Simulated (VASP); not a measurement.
# MgO (k07) (Fm-3m) in VASP: notebook

Runs on MgO (k07). Level: PBE. Tasks: vibrations by perturbation theory, elastic constants.

Program: VASP 6.6.1. These are calculated values, not measurements. Logs are shortened: lines on timing, memory, paths and dates and some standing lists are left out, and cuts for length are marked.

## (1) The cell of the first run

Symmetry: Fm-3m, No. 225, cubic system. Conventional cell: a = 4.254 Å, b = 4.254 Å, c = 4.254 Å, α = 90.00°, β = 90.00°, γ = 90.00°. Mg (site symmetry m-3m) has 6 O at 2.13 Å within 2.8 Å. O (site symmetry m-3m) has 6 Mg at 2.13 Å within 2.8 Å.

## (2) Vibrations by perturbation theory, PBE

The input, INCAR:

```
SYSTEM = MgO
  PREC = Accurate
  ENCUT = 520
  EDIFF = 1E-8
  ISMEAR = 0
  SIGMA = 0.01
  LREAL = .False.
  LASPH = .True.
  NELM = 60
  ALGO = Normal
  ISIF = 2
  LWAVE = .False.
  LCHARG = .False.
  GGA = PE
  NBANDS = 11
  IBRION = 8
  NSW = 1
  LEPSILON = .True.
```

The input, KPOINTS:

```
regular mesh
0
Gamma
  14 14 14
  0 0 0
```

The input, POSCAR:

```
MgO
1.0
    0.0000000000      2.1268434960      2.1268434960
    2.1268434960      0.0000000000      2.1268434960
    2.1268434960      2.1268434960      0.0000000000
Mg O
1 1
Direct
    0.0000000000      0.0000000000      0.0000000000
    0.5000000000      0.5000000000      0.5000000000
```

Potentials or basis: VASP PAW PBE potentials, release 64 (Mg, O).

Command:

```bash
cat potpaw_PBE.64/Mg/POTCAR potpaw_PBE.64/O/POTCAR > POTCAR
mpirun -np 1 vasp_std > vasp.out
```

OUTCAR:

```text
SYSTEM = MgO
   PREC = Accurate
   ENCUT = 520
   EDIFF = 1E-8
   ISMEAR = 0
   LREAL = .False.
   LASPH = .True.
   NELM = 60
   ISIF = 2
   GGA = PE
   IBRION = 8
   NSW = 1
   LEPSILON = .True.

 ion  position               nearest neighbor table
   1  0.000  0.000  0.000-   2 2.13   2 2.13   2 2.13   2 2.13   2 2.13   2 2.13
   2  0.500  0.500  0.500-   1 2.13   1 2.13   1 2.13   1 2.13   1 2.13   1 2.13

  LATTYP: Found a face centered cubic cell.
 ALAT       =     4.2536869920

  Lattice vectors:

 A1 = (   0.0000000000,   2.1268434960,   2.1268434960)
 A2 = (   2.1268434960,   0.0000000000,   2.1268434960)
 A3 = (   2.1268434960,   2.1268434960,   0.0000000000)

Analysis of symmetry for initial positions (statically):
=====================================================================
 Subroutine PRICEL returns:
 Original cell was already a primitive cell.

 Routine SETGRP: Setting up the symmetry group for a
 face centered cubic supercell.

 Subroutine GETGRP returns: Found 48 space group operations
 (whereof 48 operations were pure point group operations)
 out of a pool of 48 trial point group operations.

The static configuration has the point symmetry O_h .

Analysis of symmetry for dynamics (positions and initial velocities):
=====================================================================
 Subroutine PRICEL returns:
 Original cell was already a primitive cell.

 Routine SETGRP: Setting up the symmetry group for a
 face centered cubic supercell.

 Subroutine GETGRP returns: Found 48 space group operations
 (whereof 48 operations were pure point group operations)
 out of a pool of 48 trial point group operations.

The dynamic configuration has the point symmetry O_h .

 Subroutine INISYM returns: Found 48 space group operations
 (whereof 48 operations are pure point group operations),
 and found     1 'primitive' translations

[... 566 lines left out ...]
    -0.00387  0.00000  0.00000
    -0.00000  0.00678  0.00000
     0.00000  0.00000  0.00678

 MACROSCOPIC STATIC DIELECTRIC TENSOR (including local field effects in DFT)
 ------------------------------------------------------
           3.169994    -0.000000    -0.000000
           0.000000     3.169994    -0.000000
           0.000000     0.000000     3.169994
 ------------------------------------------------------

 PIEZOELECTRIC TENSOR (including local field effects)  for field in x, y, z        (e  Angst)
          XX          YY          ZZ          XY          YZ          ZX
  --------------------------------------------------------------------------------
  x     0.00000     0.00000     0.00000     0.00000     0.00000     0.00000
  y     0.00000     0.00000     0.00000     0.00000     0.00000     0.00000
  z     0.00000     0.00000     0.00000     0.00000     0.00000     0.00000

 PIEZOELECTRIC TENSOR (including local field effects)  for field in x, y, z        (C/m^2)
          XX          YY          ZZ          XY          YZ          ZX
  --------------------------------------------------------------------------------
  x     0.00000     0.00000     0.00000     0.00000     0.00000     0.00000
  y     0.00000     0.00000     0.00000     0.00000     0.00000     0.00000
  z     0.00000     0.00000     0.00000     0.00000     0.00000     0.00000

 BORN EFFECTIVE CHARGES (including local field effects) (in |e|, cummulative output)
 ---------------------------------------------------------------------------------
 ion    1
    1     1.98145     0.00000    -0.00000
    2     0.00000     1.98145    -0.00000
    3     0.00000     0.00000     1.98145
 ion    2
    1    -1.98145     0.00000     0.00000
    2     0.00000    -1.98145     0.00000
    3    -0.00000    -0.00000    -1.98145

 INTERNAL STRAIN TENSOR FOR ION    2 for displacements in x,y,z  (eV/Angst):
          X           Y           Z          XY          YZ          ZX
  --------------------------------------------------------------------------------
  x     0.00000     0.00000     0.00000     0.00000     0.00000     0.00000
  y     0.00000     0.00000     0.00000     0.00000     0.00000     0.00000
  z     0.00000     0.00000     0.00000     0.00000     0.00000     0.00000

 SECOND DERIVATIVES (NOT SYMMETRIZED)
 ------------------------------------
               1X          1Y          1Z          2X          2Y          2Z
  1X    -4.792484    0.000000    0.000000    4.792484    0.000000    0.000000
  1Y     0.000000   -4.792484    0.000000    0.000000    4.792484    0.000000
  1Z     0.000000    0.000000   -4.792484    0.000000    0.000000    4.792484
  2X     4.811017    0.000000    0.000000   -4.811017    0.000000    0.000000
  2Y     0.000000    4.811017    0.000000    0.000000   -4.811017    0.000000
  2Z     0.000000    0.000000    4.811017    0.000000    0.000000   -4.811017

 Eigenvectors and eigenvalues of the dynamical matrix
 ----------------------------------------------------

   1 f  =   11.030843 THz    69.308829 2PiTHz  367.949305 cm-1    45.619879 meV
             X         Y         Z           dx          dy          dz
      0.000000  0.000000  0.000000     0.629325   -0.000000   -0.000000
      2.126843  2.126843  2.126843    -0.777142    0.000000    0.000000
[... 21 lines left out ...]
   6 f/i=    0.010411 THz     0.065416 2PiTHz    0.347284 cm-1     0.043058 meV
             X         Y         Z           dx          dy          dz
      0.000000  0.000000  0.000000     0.725474   -0.278637    0.000000
      2.126843  2.126843  2.126843     0.587484   -0.225638    0.000000

--------------------------------------------------------------------------------------------------------

 MACROSCOPIC STATIC DIELECTRIC TENSOR IONIC CONTRIBUTION
 ------------------------------------------------------
           7.689467    -0.000000    -0.000000
          -0.000000     7.689467     0.000000
          -0.000000     0.000000     7.689467
 ------------------------------------------------------

 ELASTIC MODULI CONTR FROM IONIC RELAXATION (kBar)
 Direction    XX          YY          ZZ          XY          YZ          ZX
 --------------------------------------------------------------------------------
 XX           0.0000      0.0000      0.0000      0.0000      0.0000      0.0000
 YY           0.0000      0.0000      0.0000      0.0000      0.0000      0.0000
 ZZ           0.0000      0.0000      0.0000      0.0000      0.0000      0.0000
 XY           0.0000      0.0000      0.0000      0.0000      0.0000      0.0000
 YZ           0.0000      0.0000      0.0000      0.0000      0.0000      0.0000
 ZX           0.0000      0.0000      0.0000      0.0000      0.0000      0.0000
 --------------------------------------------------------------------------------

 PIEZOELECTRIC TENSOR IONIC CONTR  for field in x, y, z        (C/m^2)
          XX          YY          ZZ          XY          YZ          ZX
  --------------------------------------------------------------------------------
  x     0.00000     0.00000     0.00000     0.00000     0.00000     0.00000
  y     0.00000     0.00000     0.00000     0.00000     0.00000     0.00000
  z     0.00000     0.00000     0.00000     0.00000     0.00000     0.00000
```

OSZICAR:

```text
N       E                     dE             d eps       ncg     rms          rms(c)
DAV:   1     0.151263122748E+02    0.15126E+02   -0.46271E+03  2528   0.649E+02
DAV:   2    -0.128123089112E+02   -0.27939E+02   -0.26504E+02  2616   0.136E+02
[... 135 lines left out ...]
RMM:   6    -0.360127421623E+00    0.55570E-05   -0.85270E-08  9457   0.207E-03    0.972E-04
RMM:   7    -0.360117207330E+00    0.10214E-04   -0.27902E-08  9100   0.121E-03    0.103E-04
RMM:   8    -0.360116997068E+00    0.21026E-06   -0.10836E-08  9271   0.131E-04    0.338E-05
RMM:   9    -0.360117123206E+00   -0.12614E-06   -0.10997E-08  9428   0.125E-04    0.382E-06
RMM:  10    -0.360117092077E+00    0.31130E-07   -0.11001E-08  8778   0.718E-05    0.143E-06
RMM:  11    -0.360117096694E+00   -0.46171E-08   -0.11003E-08  8314   0.697E-05    0.103E-07
 Linear response finished
```

Wall time 4.5 min (1 thread of Intel Xeon 6975P-C, shared host); peak memory 0.27 GiB.

Results:

```
Electronic dielectric tensor (diagonal)                 : 3.17
Born charges (mean of the diagonal)                     : Mg +1.98; O -1.98 e
Highest phonon frequency at Γ, LO-TO splitting left out : 368 cm⁻¹
```

Phonon frequencies in cm⁻¹ (negative: imaginary):
```csv
q point,frequencies
"(0.000, 0.000, 0.000)",0 0 0 368 368 368
```

Electronic dielectric tensor:
```
3.17 0.00 0.00
0.00 3.17 0.00
0.00 0.00 3.17
```

Born effective charge tensors (e):
atom 1, Mg
```
1.98 0.00 0.00
0.00 1.98 0.00
0.00 0.00 1.98
```
atom 2, O
```
-1.98  0.00  0.00
 0.00 -1.98  0.00
 0.00  0.00 -1.98
```

## (3) Elastic constants, PBE

The input, INCAR:

```
SYSTEM = MgO
  ALGO = Normal
  EDIFF = 1E-8
  ENCUT = 600
  GGA = PE
  IBRION = 6
  ISIF = 3
  ISMEAR = 0
  LASPH = .True.
  LCHARG = .False.
  LREAL = .False.
  LWAVE = .False.
  NELM = 80
  NFREE = 2
  NSW = 1
  POTIM = 0.015
  PREC = Accurate
  SIGMA = 0.01
```

The input, KPOINTS:

```
k-points
0
Gamma
  14 14 14
  0 0 0
```

POSCAR is that of step 2.

Potentials or basis: VASP PAW PBE potentials, release 64 (Mg, O).

Command:

```bash
cat potpaw_PBE.64/Mg/POTCAR potpaw_PBE.64/O/POTCAR > POTCAR
mpirun -np 1 vasp_std > vasp.out
```

OUTCAR:

```text
SYSTEM = MgO
   EDIFF = 1E-8
   ENCUT = 600
   GGA = PE
   IBRION = 6
   ISIF = 3
   ISMEAR = 0
   LASPH = .True.
   LREAL = .False.
   NELM = 80
   NFREE = 2
   NSW = 1
   POTIM = 0.015
   PREC = Accurate

 ion  position               nearest neighbor table
   1  0.000  0.000  0.000-   2 2.13   2 2.13   2 2.13   2 2.13   2 2.13   2 2.13
   2  0.500  0.500  0.500-   1 2.13   1 2.13   1 2.13   1 2.13   1 2.13   1 2.13

  LATTYP: Found a face centered cubic cell.
 ALAT       =     4.2536869920

  Lattice vectors:

 A1 = (   0.0000000000,   2.1268434960,   2.1268434960)
[... 689 lines left out ...]
          X           Y           Z          XY          YZ          ZX
  --------------------------------------------------------------------------------
  x     0.00000     0.00000     0.00000     0.00000     0.00000     0.00000
  y     0.00000     0.00000     0.00000     0.00000     0.00000     0.00000
  z     0.00000     0.00000     0.00000     0.00000     0.00000     0.00000

 INTERNAL STRAIN TENSOR FOR ION    2 for displacements in x,y,z  (eV/Angst):
          X           Y           Z          XY          YZ          ZX
  --------------------------------------------------------------------------------
  x     0.00000     0.00000     0.00000     0.00000     0.00000     0.00000
  y     0.00000     0.00000     0.00000     0.00000     0.00000     0.00000
  z     0.00000     0.00000     0.00000     0.00000     0.00000     0.00000

 Eigenvectors and eigenvalues of the dynamical matrix
 ----------------------------------------------------

   1 f  =   11.022790 THz    69.258234 2PiTHz  367.680709 cm-1    45.586577 meV
             X         Y         Z           dx          dy          dz
      0.000000  0.000000  0.000000    -0.630019    0.000000   -0.000000
      2.126843  2.126843  2.126843     0.776580    0.000000   -0.000000
[... 21 lines left out ...]
   6 f/i=    0.000555 THz     0.003490 2PiTHz    0.018529 cm-1     0.002297 meV
             X         Y         Z           dx          dy          dz
      0.000000  0.000000  0.000000    -0.035632    0.651896   -0.420521
      2.126843  2.126843  2.126843    -0.028907    0.528866   -0.341158

--------------------------------------------------------------------------------------------------------

 ELASTIC MODULI CONTR FROM IONIC RELAXATION (kBar)
 Direction    XX          YY          ZZ          XY          YZ          ZX
 --------------------------------------------------------------------------------
 XX           0.0000      0.0000      0.0000      0.0000      0.0000      0.0000
 YY           0.0000      0.0000      0.0000      0.0000      0.0000      0.0000
 ZZ           0.0000      0.0000      0.0000      0.0000      0.0000      0.0000
 XY           0.0000      0.0000      0.0000      0.0000      0.0000      0.0000
 YZ           0.0000      0.0000      0.0000      0.0000      0.0000      0.0000
 ZX           0.0000      0.0000      0.0000      0.0000      0.0000      0.0000
 --------------------------------------------------------------------------------

 TOTAL ELASTIC MODULI (kBar)
 Direction    XX          YY          ZZ          XY          YZ          ZX
 --------------------------------------------------------------------------------
 XX        2675.3759    895.8792    895.8792      0.0000      0.0000     -0.0000
 YY         895.8792   2675.3759    895.8792      0.0000      0.0000     -0.0000
 ZZ         895.8792    895.8792   2675.3759     -0.0000      0.0000     -0.0000
 XY           0.0000      0.0000     -0.0000   1421.8527      0.0000      0.0000
 YZ           0.0000      0.0000      0.0000      0.0000   1421.8527      0.0000
 ZX          -0.0000     -0.0000     -0.0000      0.0000      0.0000   1421.8527
 --------------------------------------------------------------------------------
```

stdout:

```text
POSCAR found type information on POSCAR MgO
 POSCAR found :  2 types and       2 ions
 scaLAPACK will be used
 LDA part: xc-table for (Slater+PW92), standard interpolation
 POSCAR, INCAR and KPOINTS ok, starting setup
 FFT: planning ... GRIDC
 FFT: planning ... GRID_SOFT
 FFT: planning ... GRID
 WAVECAR not read
 entering main loop
 Found     2 degrees of freedom:
 Adding 6 more for cell shape distortion
 Finite differences POTIM= 0.01500 DOF=   8
 bond charge predicted
 Finite differences progress:
 bond charge predicted
 Finite differences progress:
 bond charge predicted
 Finite differences progress:
 bond charge predicted
 Finite differences progress:
 bond charge predicted
 Finite differences progress:
 bond charge predicted
 Finite differences progress:
 bond charge predicted
 Finite differences progress:
 bond charge predicted
 Finite differences progress:
 bond charge predicted
 Finite differences progress:
 bond charge predicted
 Finite differences progress:
 bond charge predicted
 Finite differences progress:
 bond charge predicted
 Finite differences progress:
 bond charge predicted
 Finite differences progress:
 bond charge predicted
 Finite differences progress:
 bond charge predicted
 Finite differences progress:
 bond charge predicted
 Finite differences progress:
```

Wall time 8.3 min (1 thread of Intel Xeon 6975P-C, shared host); peak memory 0.39 GiB.

What came out:

```yaml
Elastic_constants_C11_C12_C44: 267, 89, 142 GPa
Voigt_bulk_modulus: 148 GPa
Highest_phonon_frequency_at_Γ_LO-TO_splitting_left_out: 368 cm⁻¹
```

Phonon frequencies in cm⁻¹ (negative: imaginary):
```
              q point        frequencies
(0.000, 0.000, 0.000)  0 0 0 368 368 368
```

Elastic tensor in Voigt notation (GPa, in the Cartesian axes of the cell as first typed):
```
267  89  89   0   0   0
 89 267  89   0   0   0
 89  89 267   0   0   0
  0   0   0 142   0   0
  0   0   0   0 142   0
  0   0   0   0   0 142
```

Clamped-ion elastic tensor (GPa):
```
267  89  89   0   0   0
 89 267  89   0   0   0
 89  89 267   0   0   0
  0   0   0 142   0   0
  0   0   0   0 142   0
  0   0   0   0   0 142
```

Note on the elastic constants: the cell is under a tension of 0.96 GPa (a pressure of −0.96 GPa), the mean of the first three numbers on OUTCAR's first "in kB" line. With IBRION = 6, VASP's tables follow a convention in which the nine constants of the upper-left block (C11, C12, …, C33) lack the cell's pressure, while stability, moduli and sound speeds follow from the slopes of stress against strain, which include it. So 0.96 GPa was taken from those nine, and the others, such as C44, are unchanged. That makes C11 267 GPa in place of 268, and the Voigt bulk modulus 148 GPa in place of 149. The table in the OUTCAR excerpt is as VASP printed it.
